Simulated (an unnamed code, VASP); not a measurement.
## Two plane-wave programs on TePb

```
Pb Te
1.0
     0.00000    3.26784    3.13712
     3.26784    0.00000    3.13712
     3.26784    3.26784    0.00000
Pb Te
1 1
Direct
  0.00000 0.00000 0.00000
  0.50000 0.50000 0.50000
```

Change from the starting cell: uniaxial_z strain -4.0%.

Alike in both runs: task single point; functional r2SCAN; k mesh 8 × 8 × 8; occupations fermi-dirac, width 0.02 eV; non-collinear spin, spin-orbit coupling.

```csv
,VASP,unnamed code
version,VASP 6.6.1,unnamed code
potentials or method,"VASP PAW PBE potentials, release 64 (Pb_d, Te)","plane waves, PAW"
plane-wave cutoff (eV),520,500
valence electrons in the cell,20,30
```

```csv
,VASP,unnamed code,unnamed code less VASP
pressure (GPa),2.0,1.8,-0.17
"traceless stress, the component that is largest in VASP (GPa)",3.60,3.46,-0.141
```

VASP's potentials were made for PBE, not for r2SCAN. With one functional, cell and mesh, what is left measures potentials, basis and numerics. VASP's potentials hold 20 valence electrons a cell and the unnamed code's 30, so a difference there can come from the potentials and not from the codes.

Cost of the runs:

- unnamed code: 5.8 s of wall time on 1 NVIDIA H100 GPU, with 2 threads of an AMD EPYC 7R13 (Zen 3).

Each run was timed once on a host shared with other jobs, which can slow it. A run may also have computed things that aren't shown. The unnamed code was a development build.
